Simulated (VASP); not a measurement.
Write the native input for VASP 6.6.1 that does the following.

```
Task                   : single point
Functional             : LDA
Potentials or basis    : VASP PAW LDA potentials, release 64 (Ag, Cl)
Cutoff                 : 520 eV
k mesh                 : 6 × 6 × 6
Occupations            : fermi-dirac, width 0.02 eV
Spin                   : no spin polarisation
Dipole correction      : no
Further INCAR settings : ALGO = Normal; EDIFF = 1e-07; NBANDS = 16
```

The structure of AgCl lies in POSCAR:

```
AgCl
1.0
    3.2775390717      0.0000000000      0.0000000000
    0.0000000000      3.2775390717      0.0000000000
    0.0000000000      0.0000000000      3.2775390717
Ag Cl
1 1
Direct
    0.0000000000      0.0000000000      0.0000000000
    0.5000000000      0.5000000000      0.5000000000
```

The input as run:

INCAR

```
PREC = Accurate
ENCUT = 520
EDIFF = 1E-7
ISMEAR = -1
SIGMA = 0.02
LREAL = False
LASPH = True
NELM = 60
ALGO = Normal
ISIF = 2
LWAVE = False
LCHARG = True
GGA = CA
LELF = True
LVHAR = True
NBANDS = 16
```

KPOINTS

```
regular mesh
0
Gamma
  6 6 6
```

Potentials or basis: VASP PAW LDA potentials, release 64 (Ag, Cl).

Command:

```bash
$ cat potpaw_LDA.64/Ag/POTCAR potpaw_LDA.64/Cl/POTCAR > POTCAR
$ mpirun -np 1 vasp_std > vasp.out
```

Results of the run:

The pressure is 0.0 GPa and the band gap on the k mesh is 0.40 eV (least direct gap 2.39 eV).

Caveat: the structure was generated, so it needn't be the stable form of AgCl; semilocal functionals underestimate gaps, and a narrow one can read as zero.

It took 10 s on 1 thread of AMD EPYC 9755 128-Core Processor (shared host), peak memory 0.1 GiB.
